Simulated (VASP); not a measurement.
# GaN in VASP: a series of runs, part 2 of 2

VASP 6.6.1. The steps go on from the part before.

## Step 3: Single point, LDA

This run uses another cell than the first one.

INCAR reads:

```
SYSTEM = GaN
ALGO = Normal
DIPOL = 0.5 0.5 0.500
EDIFF = 1E-6
ENCUT = 520
GGA = CA
GGA_COMPAT = .FALSE.
IDIPOL = 3
ISIF = 2
ISMEAR = 0
LASPH = .TRUE.
LCHARG = .FALSE.
LDIPOL = .TRUE.
LREAL = .FALSE.
LWAVE = .FALSE.
NBANDS = 16
NELM = 120
NELMDL = -8
PREC = Accurate
SIGMA = 0.02
```

KPOINTS reads:

```
k-points
0
G
  12 12 1
  0 0 0
```

POSCAR reads:

```
GaN
1.0
    3.2210000000      0.0000000000      0.0000000000
   -1.6105000000      2.7894678256      0.0000000000
    0.0000000000      0.0000000000     28.0000000000
Ga N
1 1
Direct
    0.3333333333      0.6666666667      0.5178571429
    0.6666666667      0.3333333333      0.4821428571
```

Potentials or basis: VASP PAW LDA potentials, release 64 (Ga_d, N).

Started as:

```console
$ cat potpaw_LDA.64/Ga_d/POTCAR potpaw_LDA.64/N/POTCAR > POTCAR
$ mpirun -np 1 vasp_std > vasp.out
```

OUTCAR:

```text
SYSTEM = GaN
   EDIFF = 1E-6
   ENCUT = 520
   GGA = CA
   ISIF = 2
   ISMEAR = 0
   LASPH = .TRUE.
   LREAL = .FALSE.
   NELM = 120
   NELMDL = -8
   PREC = Accurate

 ion  position               nearest neighbor table
   1  0.333  0.667  0.518-   2 2.11   2 2.11   2 2.11
   2  0.667  0.333  0.482-   1 2.11   1 2.11   1 2.11

  LATTYP: Found a hexagonal cell.
 ALAT       =     3.2210000000
 C/A-ratio  =     8.6929524992

  Lattice vectors:

 A1 = (   3.2210000000,   0.0000000000,   0.0000000000)
 A2 = (  -1.6105000000,   2.7894678256,   0.0000000000)
 A3 = (   0.0000000000,   0.0000000000,  28.0000000000)

Analysis of symmetry for initial positions (statically):
=====================================================================
 Subroutine PRICEL returns:
 Original cell was already a primitive cell.

 Routine SETGRP: Setting up the symmetry group for a
 hexagonal supercell.

 Subroutine GETGRP returns: Found  6 space group operations
 (whereof  6 operations were pure point group operations)
 out of a pool of 24 trial point group operations.

The static configuration has the point symmetry C_3v.

Analysis of symmetry for dynamics (positions and initial velocities):
=====================================================================
 Subroutine PRICEL returns:
 Original cell was already a primitive cell.

 Routine SETGRP: Setting up the symmetry group for a
 hexagonal supercell.

 Subroutine GETGRP returns: Found  6 space group operations
 (whereof  6 operations were pure point group operations)
 out of a pool of 24 trial point group operations.

The dynamic configuration has the point symmetry C_3v.

 Subroutine INISYM returns: Found  6 space group operations
 (whereof  6 operations are pure point group operations),
 and found     1 'primitive' translations

----------------------------------------------------------------------------------------

                                     Primitive cell

  volume of cell :     251.5765

  direct lattice vectors                    reciprocal lattice vectors
     3.221000000  0.000000000  0.000000000     0.310462589  0.179245659  0.000000000
    -1.610500000  2.789467826  0.000000000     0.000000000  0.358491319  0.000000000
     0.000000000  0.000000000 28.000000000     0.000000000  0.000000000  0.035714286

  length of vectors
     3.221000000  3.221000000 28.000000000     0.358491319  0.358491319  0.035714286

  position of ions in fractional coordinates (direct lattice)
     0.333333333  0.666666667  0.517857143
     0.666666667  0.333333333  0.482142857

  ion indices of the primitive-cell ions
   primitive index   ion index
                 1           1
                 2           2

----------------------------------------------------------------------------------------

 KPOINTS: k-points

Automatic generation of k-mesh.
 Grid dimensions read from file:
 generate k-points for:   12   12    1

 Generating k-lattice:

  Cartesian coordinates                     Fractional coordinates (reciprocal lattice)
     0.025871882  0.014937138  0.000000000     0.083333333  0.000000000  0.000000000
     0.000000000  0.029874277  0.000000000     0.000000000  0.083333333  0.000000000
     0.000000000  0.000000000  0.035714286     0.000000000  0.000000000  1.000000000

  Length of vectors
     0.029874277  0.029874277  0.035714286

  Shift w.r.t. Gamma in fractional coordinates (k-lattice)
     0.000000000  0.000000000  0.000000000

 Subroutine IBZKPT returns following result:
 ===========================================

 Found     19 irreducible k-points:

 Following reciprocal coordinates:
            Coordinates               Weight
  0.000000  0.000000  0.000000      1.000000
  0.083333 -0.000000  0.000000      6.000000
  0.166667  0.000000  0.000000      6.000000
  0.250000 -0.000000  0.000000      6.000000
  0.333333  0.000000  0.000000      6.000000
  0.416667 -0.000000  0.000000      6.000000
[... 11 lines left out ...]
  0.333333  0.250000  0.000000     12.000000
  0.333333  0.333333  0.000000      2.000000
   k-points           NKPTS =     19   k-points in BZ     NKDIM =     19   number of bands    NBANDS=     16
   number of dos      NEDOS =    301   number of ions     NIONS =      2
   total plane-waves  NPLWV = 120960
   dimension x,y,z NGX =    24 NGY =   24 NGZ =  210
   dimension x,y,z NGXF=    48 NGYF=   48 NGZF=  420
   ions per type =               1   1
   NGX,Y,Z   is equivalent  to a cutoff of  12.39, 12.39, 12.47 a.u.
   NGXF,Y,Z  is equivalent  to a cutoff of  24.77, 24.77, 24.94 a.u.
 SYSTEM =  GaN
   PREC   = accura    normal or accurate (medium, high low for compatibility)
   ISTART =      0    job   : 0-new  1-cont  2-samecut
   ICHARG =      2    charge: 1-file 2-atom 10-const
   ISPIN  =      1    spin polarized calculation?
   LNONCOLLINEAR =      F non collinear calculations
   LSORBIT =      F    spin-orbit coupling
   LASPH  =      T    aspherical Exc in radial PAW
   ENCUT  =  520.0 eV  38.22 Ry    6.18 a.u.   5.99  5.99 52.06*2*pi/ulx,y,z
   NELM   =    120;   NELMIN=  2; NELMDL= -8     # of ELM steps
   EDIFF  = 0.1E-05   stopping-criterion for ELM
   LREAL  =      F    real-space projection
   EDIFFG = 0.1E-04   stopping-criterion for IOM
   NSW    =      0    number of steps for IOM
   IBRION =     -1    ionic relax: 0-MD 1-quasi-New 2-CG
   NFREE  =      0    steps in history (QN), initial steepest desc. (CG)
   ISIF   =      2    stress and relaxation
   ISYM   =      2    0-nonsym 1-usesym 2-fastsym
   POTIM  = 0.5000    time-step for ionic-motion
   TEBEG  =    0.0;   TEEND  =   0.0 temperature during run
   PSTRESS=    0.0 pullay stress
   NELECT =      18.0000    total number of electrons
   NUPDOWN=      -1.0000    fix difference up-down
   EMIN   =  10.00;   EMAX   =-10.00  energy-range for DOS
   EFERMI =   0.00;   METHOD = LEGACY
   ISMEAR =     0;   SIGMA  =   0.02  broadening in eV -4-tet -1-fermi 0-gaus
   EFERMI_NEDOS =   21; number of points for ismear=-14 and -15
   IALGO  =     38    algorithm
   IMIX   =      4    mixing-type and parameters
     AMIX     =   0.40;   BMIX     =  1.00
     AMIX_MAG =   1.60;   BMIX_MAG =  1.00
  volume/ion in A,a.u.               =     125.79       848.86
  Fermi-wavevector in a.u.,A,eV,Ry     =   0.679635  1.284324  6.284579  0.461904
  Thomas-Fermi vector in A             =   1.757890
   LORBIT       =      0    0 simple, 1 ext, 2 COOP (PROOUT), +10 PAW based schemes
   GGA     = CA    functional components
   LHFCALC =     F    Hartree Fock is set to
   AEXX    =    0.0000 exact exchange contribution
   IVDW    =     0    specifies the selected vdW correction
   LEPSILON=     F    determine dielectric tensor
   LRPA    =     F    only Hartree local field effects (RPA)
 non-spin polarized calculation
 Gauss-broadening in eV      SIGMA  =   0.02
  energy-cutoff  :      520.00
  volume of cell :      251.58
 maximum number of plane-waves:      6852
 NGX is ok and might be reduce to    24
   NGX = 11   NGY = 11   NGZ =105

 dipolmoment           0.000000      0.000000      0.000000 electrons x Angstroem

 number of electron      17.9999987 magnetization

 dipolmoment           0.000000      0.000000     -0.195213 electrons x Angstroem

 Free energy of the ion-electron system (eV)
  ---------------------------------------------------
  ext. energy  EPLUGINS =         0.00000000
  ---------------------------------------------------
  free energy    TOTEN  =       -10.29103723 eV

  energy without entropy =      -10.29088043  energy(sigma->0) =      -10.29095883

 E-fermi :  -4.1153     XC(G=0):  -1.7674

 val. band max:       -4.1730143683   @ k =   0.0000   0.0000   0.0000
 cond. band min:      -4.1153460037   @ k =   0.0000   0.0000   0.0000
 fundamental gap:      0.0576683645
 Fermi energy:        -4.1153464460

 k-point     1 :       0.0000    0.0000    0.0000
  band No.  band energies     occupation
      1     -18.7300      2.00000
      2     -18.4626      2.00000
      3     -18.4626      2.00000
      4     -18.3840      2.00000
      5     -18.3840      2.00000
      6     -17.6910      2.00000
[... 338 lines left out ...]
      3     -18.4453      2.00000
      4     -18.3905      2.00000
      5     -18.3260      2.00000
      6     -15.6466      2.00000
[... 8 lines left out ...]
     15       5.2309      0.00000
     16       5.4944      0.00000

------------------------ aborting loop because EDIFF is reached ----------------------------------------

 vacuum level on the upper side and lower side of the slab       (xc-potential included)        -1.936         1.921

  FORCE on cell =-STRESS in cart. coord.  units (eV):
  Direction    XX          YY          ZZ          XY          YZ          ZX
  --------------------------------------------------------------------------------------
  -------------------------------------------------------------------------------------
  Total       -2.8693513     -2.8693513     -5.4651007      0.0000000      0.0000000     -0.0000000
  in kB      -18.2736034    -18.2736034    -34.8047598      0.0000000      0.0000000     -0.0000000
  external PRESSURE =     -23.7839889 kB  Pullay stress =       0.0000000 kB

 VOLUME and BASIS-vectors are now :
 -----------------------------------------------------------------------------
  energy-cutoff  :      520.00
  volume of cell :      251.58
      direct lattice vectors                 reciprocal lattice vectors
     3.221000000  0.000000000  0.000000000     0.310462589  0.179245659  0.000000000
    -1.610500000  2.789467826  0.000000000     0.000000000  0.358491319  0.000000000
     0.000000000  0.000000000 28.000000000     0.000000000  0.000000000  0.035714286

 POSITION                                       TOTAL-FORCE (eV/Angst)
 -----------------------------------------------------------------------------------
     -0.00000      1.85965     14.50000         0.000000     -0.000000     -5.465046
      1.61050      0.92982     13.50000        -0.000000      0.000000      5.465046
 -----------------------------------------------------------------------------------
    total drift:                                0.000000     -0.000000      0.000132

  FREE ENERGIE OF THE ION-ELECTRON SYSTEM (eV)
  ---------------------------------------------------
  free  energy   TOTEN  =       -10.2910372338 eV

  energy  without entropy=      -10.2908804334  energy(sigma->0) =      -10.29095883

 vacuum level on the upper side and lower side of the slab        -1.048         2.921
```

Run time: 98 s. Hardware: 1 thread of Intel Xeon 8481C, shared host; peak memory 0.3 GiB.

Results:

```yaml
Free_energy: -10.2910 eV
Largest_force: 5.465 eV/Å
Band_gap_on_the_k_mesh: zero (filled and empty bands touch)
```

Forces in eV/Å, atoms in the order of the input:
```
Ga   0.000  0.000 -5.465
N    0.000  0.000  5.465
```

Levels at points of the mesh, in eV from the Fermi level:
```
           k point  band 5  band 6  band 7  band 8  band 9  band 10  band 11  band 12  band 13  band 14
(0.00, 0.00, 0.00)  -14.27  -13.58   -5.15   -0.06    0.00     0.00     2.74     3.42     4.15     5.09
(0.50, 0.00, 0.00)  -14.15  -11.81   -5.43   -2.00   -1.07     0.51     3.15     6.62     7.40     8.04
```

## Step 4: Single point, LDA

This run uses another cell than the first one.

INCAR reads:

```
  PREC = Accurate
  ENCUT = 520
  EDIFF = 1E-6
  ISMEAR = 0
  SIGMA = 0.02
  LREAL = F
  LASPH = T
  NELM = 120
  ALGO = Normal
  ISIF = 2
  LWAVE = F
  LCHARG = F
  LDIPOL = T
  IDIPOL = 3
  DIPOL = 0.5 0.5 0.500
  GGA = CA
  NBANDS = 16
  GGA_COMPAT = F
  NELMDL = -8
```

KPOINTS reads:

```
Automatic mesh
0
Gamma
  12 12 1
```

POSCAR reads:

```
GaN
1.0
    3.3430000000      0.0000000000      0.0000000000
   -1.6715000000      2.8951229249      0.0000000000
    0.0000000000      0.0000000000     28.0000000000
Ga N
1 1
Direct
    0.3333333333      0.6666666667      0.5051071429
    0.6666666667      0.3333333333      0.4948928571
```

Started as:

```console
$ cat potpaw_LDA.64/Ga_d/POTCAR potpaw_LDA.64/N/POTCAR > POTCAR
$ mpirun -np 1 vasp_std > vasp.out
```

It took 2.9 min on 1 thread of Intel Xeon 8481C, shared host; peak memory 0.36 GiB.

Results (log left out):

```
Free energy            : -12.4240 eV
Largest force          : 1.355 eV/Å
Band gap on the k mesh : 1.42 eV (least direct gap 1.85 eV)
```

Forces on the atoms (eV/Å):
```
Ga   0.000  0.000 -1.355
N    0.000  0.000  1.355
```

Levels at points of the mesh, in eV from the valence-band top:
```
           k point  band 6  band 7  band 8  band 9  band 10  band 11  band 12  band 13
(0.00, 0.00, 0.00)  -12.61   -2.39   -0.43   -0.43     1.42     4.44     5.28     5.88
(0.50, 0.00, 0.00)  -11.33   -5.74   -1.86   -0.32     3.52     4.78     7.86     8.73
```

## Step 5: Summary

| cell | gap on the mesh (eV) | largest force (eV/Å) |
| --- | --- | --- |
| a = 2.917, b = 2.917, c = 28.000 Å, angles 90.0, 90.0, 120.0°, 2 atoms, atomic positions A | none | 3.58 |
| a = 3.221, b = 3.221, c = 28.000 Å, angles 90.0, 90.0, 120.0°, 2 atoms, atomic positions B | none | 5.47 |
| a = 3.343, b = 3.343, c = 28.000 Å, angles 90.0, 90.0, 120.0°, 2 atoms, atomic positions C | 1.42 | 1.36 |

Alike in all rows: task single point; level LDA; potentials or basis VASP PAW LDA potentials, release 64 (Ga_d, N); no spin polarisation; k mesh 12 × 12 × 1; cutoff (eV) 520; smearing gaussian 0.02 eV.

Absolute energies hang on the potentials; compare differences alone.

The gap in the log of VASP goes by the Fermi energy; the results here count the filled bands.